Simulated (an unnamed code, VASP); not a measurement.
## Two plane-wave programs on BAs

```
CELL_PARAMETERS angstrom
3.30309 0.00000 0.00000
-1.65154 2.86056 0.00000
0.00000 0.00000 21.56000
ATOMIC_POSITIONS crystal
B 0.00000 0.00000 0.65224
As 0.33333 0.66667 0.65150
```

Alike in both runs: task single point; functional PBEsol; dispersion D4; k mesh 12 × 12 × 1; occupations gaussian, width 0.04 eV; no spin polarisation.

```csv
,VASP,unnamed code
version,VASP 6.6.1,unnamed code
potentials or method,"VASP PAW PBE potentials, release 64 (B, As), cutoff 420 eV","scalar-relativistic, plane waves, PAW"
valence electrons in the cell,8,18
```

The unnamed code gave:

| Property | Result |
| --- | --- |
| gap on the k mesh at the Fermi level (eV) | 0.71 |
| least direct gap on the mesh (eV) | 0.71 |
| rms of the force components (eV/Å) | 0.010 |

Problem. Estimate VASP's values.

Solution. gap on the k mesh at the Fermi level (eV): 0.69; least direct gap on the mesh (eV): 0.69; rms of the force components (eV/Å): 0.010.

VASP's potentials were made for PBE, not for PBEsol, and the unnamed code warns of the same on its side. Atom by atom the forces differ by 0.001 eV/Å (rms over components). VASP's potentials hold 8 valence electrons a cell and the unnamed code's 18, so a difference there can come from the potentials and not from the codes.

Time and hardware:

|  | VASP | unnamed code |
| --- | --- | --- |
| wall time | not given | 4 s |
| run on | 1 core | 2 threads |
| processor | Intel Xeon Platinum 8488C (Sapphire Rapids) | Arm Neoverse V2 |
| launch command | `mpirun -np 1 vasp_std > vasp.out` | `dft run input.yaml --threads 2 --pin off --max-ram 5120MiB --backend cpu --events-out ev --progress --plain --runs-dir out` |

Each time is that of a single run on a host shared with other jobs, which can slow it. A run may also have computed things that aren't shown. The unnamed code was a development build.
